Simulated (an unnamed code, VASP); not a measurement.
**InW4 in VASP and in the unnamed code**

```
In W
1.0
     4.84366    0.00000    0.00000
     0.00000    4.84366    0.00000
     0.00000    0.00000    4.84366
In W
1 4
Direct
  0.50000 0.50000 0.50000
  0.50000 0.00000 0.00000
  0.00000 0.50000 0.00000
  0.00000 0.00000 0.50000
  0.00000 0.00000 0.00000
```

Alike in both runs: task relaxation of cell and atoms; functional PBE; k mesh 4 × 4 × 4; occupations gaussian, width 0.1 eV; no spin polarisation.

```csv
,VASP,unnamed code
version,VASP 6.6.1,unnamed code
potentials or method,"VASP PAW PBE potentials, release 64 (In_d, W_sv)","scalar-relativistic, plane waves, PAW"
plane-wave cutoff (eV),500,420
valence electrons in the cell,69,69
```

```tsv
	VASP	unnamed code	unnamed code less VASP
gap on the k mesh at the Fermi level, each at its own relaxed structure (eV)	none	none	-
relaxed volume (Å³/atom)	22.38	22.28	-0.107
relaxed length of the cell vector where the two differ most in proportion (Å)	4.819	4.811	-0.0077
```

A gap of «none» marks a metal or a gap that the smearing closes.

Neither program's run includes spin-orbit coupling.

Cost of the runs:

- unnamed code: 12 s of wall time on 1 thread of an Intel Xeon at 2.7 GHz, started by `dft run input.yaml --threads 1 --pin off --max-ram 2560MiB --backend cpu --events-out ev --progress --plain --runs-dir out`.

Each run was timed once on a shared host, so it is rough. The unnamed code's time covers its whole relaxation, of 4 steps. The unnamed code was a development build. These times show the scale of the cost.
